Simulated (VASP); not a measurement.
# HfH3F (I-4m2) in VASP: a series of runs, part 2 of 2

VASP 6.6.1. Earlier steps stand in the parts before.

## 4. Single point, PBE

This run uses another cell than the first one, of 7.85 Å³/atom.

INCAR

```
PREC = Accurate ; ENCUT = 600
EDIFF = 1E-6 ; ISMEAR = 0
SIGMA = 0.15 ; LREAL = F
LASPH = T ; NELM = 120
ALGO = Normal ; ISIF = 2
LWAVE = F ; LCHARG = T
GGA = PE ; LELF = T
LVHAR = T ; NBANDS = 18
GGA_COMPAT = F
```

KPOINTS

```
regular mesh
0
Gamma
  5 5 5
```

POSCAR

```
HfH3F
1.0
   -1.6746456077      1.6746456077      3.4976931364
    1.6746456077     -1.6746456077      3.4976931364
    1.6746456077      1.6746456077     -3.4976931364
Hf H F
1 3 1
Direct
    0.0000000000      0.0000000000      0.0000000000
    0.4416290269      0.4416290269      0.0000000000
    0.5583709731      0.5583709731      0.0000000000
    0.7500000000      0.2500000000      0.5000000000
    0.2500000000      0.7500000000      0.5000000000
```

Potentials or basis: VASP PAW PBE potentials, release 64 (Hf_pv, H, F).

Command:

```console
$ cat potpaw_PBE.64/Hf_pv/POTCAR potpaw_PBE.64/H/POTCAR potpaw_PBE.64/F/POTCAR > POTCAR
$ mpirun -np 1 vasp_std > vasp.out
```

OUTCAR:

```text
PREC = Accurate
   ENCUT = 600
   EDIFF = 1E-6
   ISMEAR = 0
   LREAL = F
   LASPH = T
   NELM = 120
   ISIF = 2
   GGA = PE

 ion  position               nearest neighbor table
   1  0.000  0.000  0.000-   5 2.42   5 2.42   5 2.42   5 2.42
   2  0.442  0.442  0.000-   3 0.82
   3  0.558  0.558  0.000-   2 0.82
   4  0.750  0.250  0.500-
   5  0.250  0.750  0.500-   1 2.42   1 2.42   1 2.42   1 2.42

  LATTYP: Found a body centered tetragonal cell.
 ALAT       =     3.3492912154
 C/A-ratio  =     2.0886169111

  Lattice vectors:

 A1 = (  -1.6746456077,   1.6746456077,   3.4976931364)
 A2 = (   1.6746456077,  -1.6746456077,   3.4976931364)
 A3 = (   1.6746456077,   1.6746456077,  -3.4976931364)

Analysis of symmetry for initial positions (statically):
=====================================================================
 Subroutine PRICEL returns:
 Original cell was already a primitive cell.

 Routine SETGRP: Setting up the symmetry group for a
 body centered tetragonal supercell.

 Subroutine GETGRP returns: Found  8 space group operations
 (whereof  8 operations were pure point group operations)
 out of a pool of 16 trial point group operations.

The static configuration has the point symmetry D_2d.

Analysis of symmetry for dynamics (positions and initial velocities):
=====================================================================
 Subroutine PRICEL returns:
 Original cell was already a primitive cell.

 Routine SETGRP: Setting up the symmetry group for a
 body centered tetragonal supercell.

 Subroutine GETGRP returns: Found  8 space group operations
 (whereof  8 operations were pure point group operations)
 out of a pool of 16 trial point group operations.

The dynamic configuration has the point symmetry D_2d.

[... 115 lines left out ...]
   IMIX   =      4    mixing-type and parameters
     AMIX     =   0.40;   BMIX     =  1.00
     AMIX_MAG =   1.60;   BMIX_MAG =  1.00
  volume/ion in A,a.u.               =       7.85        52.96
  Fermi-wavevector in a.u.,A,eV,Ry     =   1.307743  2.471275 23.268563  1.710191
  Thomas-Fermi vector in A             =   2.438457
   LORBIT       =      0    0 simple, 1 ext, 2 COOP (PROOUT), +10 PAW based schemes
   GGA     = PE    functional components
   LHFCALC =     F    Hartree Fock is set to
   AEXX    =    0.0000 exact exchange contribution
   IVDW    =     0    specifies the selected vdW correction
   LEPSILON=     F    determine dielectric tensor
   LRPA    =     F    only Hartree local field effects (RPA)
 non-spin polarized calculation
 Gauss-broadening in eV      SIGMA  =   0.15
  energy-cutoff  :      600.00
  volume of cell :       39.24
 maximum number of plane-waves:      1345
 NGX is ok and might be reduce to    36
   NGX = 17   NGY = 17   NGZ = 17

 number of electron      20.0000000 magnetization

 Free energy of the ion-electron system (eV)
  ---------------------------------------------------
  ext. energy  EPLUGINS =         0.00000000
  ---------------------------------------------------
  free energy    TOTEN  =       -23.56786201 eV

  energy without entropy =      -23.54496132  energy(sigma->0) =      -23.55641167

 E-fermi :   5.8332     XC(G=0): -11.0771

 val. band max:        5.8244912874   @ k =  -0.4000  -0.4000   0.2000
 cond. band min:       5.8904560910   @ k =   0.2000   0.2000  -0.0000
 fundamental gap:      0.0659648036
 Fermi energy:         5.8332449396

 k-point     1 :       0.0000    0.0000    0.0000
  band No.  band energies     occupation
      1     -27.0151      2.00000
      2     -26.6404      2.00000
      3     -26.6404      2.00000
      4     -20.9331      2.00000
      5      -6.0024      2.00000
      6      -3.0853      2.00000
[... 355 lines left out ...]
      5      -6.6144      2.00000
      6      -2.1443      2.00000
[... 10 lines left out ...]
     17      13.3539      0.00000
     18      13.3539      0.00000

------------------------ aborting loop because EDIFF is reached ----------------------------------------

  FORCE on cell =-STRESS in cart. coord.  units (eV):
  Direction    XX          YY          ZZ          XY          YZ          ZX
  --------------------------------------------------------------------------------------
  -------------------------------------------------------------------------------------
  Total       -0.4282557     -0.4282557     -0.4820927      0.0000000      0.0000000      0.0000000
  in kB      -17.4874399    -17.4874399    -19.6858232      0.0000000      0.0000000      0.0000000
  external PRESSURE =     -18.2202344 kB  Pullay stress =       0.0000000 kB

 VOLUME and BASIS-vectors are now :
 -----------------------------------------------------------------------------
  energy-cutoff  :      600.00
  volume of cell :       39.24
      direct lattice vectors                 reciprocal lattice vectors
    -1.674645608  1.674645608  3.497693136     0.000000000  0.298570634  0.142951363
     1.674645608 -1.674645608  3.497693136     0.298570634  0.000000000  0.142951363
     1.674645608  1.674645608 -3.497693136     0.298570634  0.298570634  0.000000000

 POSITION                                       TOTAL-FORCE (eV/Angst)
 -----------------------------------------------------------------------------------
      0.00000      0.00000      0.00000         0.000000     -0.000000     -0.000000
      0.00000      0.00000      3.08937        -0.000000      0.000000     -0.002855
      0.00000      0.00000      3.90602        -0.000000      0.000000      0.002855
      0.00000      1.67465      1.74885         0.000000     -0.000000     -0.000000
      1.67465      0.00000      1.74885         0.000000     -0.000000     -0.000000
 -----------------------------------------------------------------------------------
    total drift:                                0.000000     -0.000000      0.000000

  FREE ENERGIE OF THE ION-ELECTRON SYSTEM (eV)
  ---------------------------------------------------
  free  energy   TOTEN  =       -23.5678620120 eV

  energy  without entropy=      -23.5449613216  energy(sigma->0) =      -23.55641167
```

OSZICAR:

```text
N       E                     dE             d eps       ncg     rms          rms(c)
DAV:   1     0.690734071935E+02    0.69073E+02   -0.11563E+04   648   0.117E+03
DAV:   2    -0.222083021092E+02   -0.91282E+02   -0.88742E+02   876   0.257E+02
DAV:   3    -0.255161728124E+02   -0.33079E+01   -0.32924E+01   724   0.396E+01
DAV:   4    -0.255332807822E+02   -0.17108E-01   -0.17104E-01   730   0.330E+00
DAV:   5    -0.255333954872E+02   -0.11471E-03   -0.11470E-03   740   0.249E-01    0.265E+01
DAV:   6    -0.237777408232E+02    0.17557E+01   -0.40570E+00   668   0.149E+01    0.189E+01
DAV:   7    -0.235731644111E+02    0.20458E+00   -0.81122E-01   708   0.613E+00    0.963E+00
DAV:   8    -0.235800466405E+02   -0.68822E-02   -0.14599E-01   782   0.212E+00    0.126E+00
DAV:   9    -0.235677299102E+02    0.12317E-01   -0.50524E-02   674   0.116E+00    0.531E-01
DAV:  10    -0.235678931726E+02   -0.16326E-03   -0.22168E-03   752   0.367E-01    0.266E-01
DAV:  11    -0.235678588031E+02    0.34369E-04   -0.11363E-04   748   0.649E-02    0.342E-02
DAV:  12    -0.235678622837E+02   -0.34806E-05   -0.20561E-05   756   0.344E-02    0.799E-03
DAV:  13    -0.235678620120E+02    0.27174E-06   -0.21618E-06   656   0.118E-02
   1 F= -.23567862E+02 E0= -.23556412E+02  d E =-.229007E-01
```

Wall time 17 s (1 thread of AMD EPYC 9R45 (Zen 5), shared host); peak memory 0.17 GiB.

What came out:

```
Free energy            : -23.5679 eV
Pressure               : -1.8 GPa
Band gap on the k mesh : zero (bands 10 and 11 overlap by 0.86 eV)
```

Forces in eV/Å, atoms in the order of the input:
```
Hf   0.000  0.000  0.000
H    0.000  0.000 -0.003
H    0.000  0.000  0.003
H    0.000  0.000  0.000
F    0.000  0.000  0.000
```

Levels at points of the mesh, in eV from the Fermi level:
| k point | band 7 | band 8 | band 9 | band 10 | band 11 | band 12 | band 13 | band 14 |
| --- | --- | --- | --- | --- | --- | --- | --- | --- |
| (0.00, 0.00, 0.00) | -8.26 | -8.26 | -4.59 | -1.30 | 1.59 | 2.17 | 2.17 | 2.20 |

Caveat: the k points lie up to 0.42 Å⁻¹ apart, too coarse for converged energies and pressures of a metal; spin-orbit coupling is left out, which moves the levels of the heavy elements.

## 5. The runs side by side

| cell | gap on the mesh (eV) | pressure (GPa) | largest force (eV/Å) |
| --- | --- | --- | --- |
| a = 4.405 Å, angles 137.4, 137.4, 61.8°, 5 atoms, atomic positions A | 0.92 | -1.4 | 0.02 |
| a = 4.411 Å, angles 137.5, 137.5, 61.7°, 5 atoms, atomic positions A | 0.92 | -1.7 | 0.05 |
| a = 4.224 Å, angles 133.3, 133.3, 68.2°, 5 atoms, atomic positions B | none | -1.8 | - |

Alike in all rows: task single point; level PBE; potentials or basis VASP PAW PBE potentials, release 64 (Hf_pv, H, F); no spin polarisation; k mesh 5 × 5 × 5; cutoff (eV) 600; smearing gaussian 0.15 eV.

Caveats: all runs use coarse meshes; spin-orbit coupling is left out, which moves the levels of the heavy elements; an odd mesh through Γ misses points on the zone boundary, where band edges can lie (at least some runs).

Absolute energies hang on the potentials; compare differences alone.
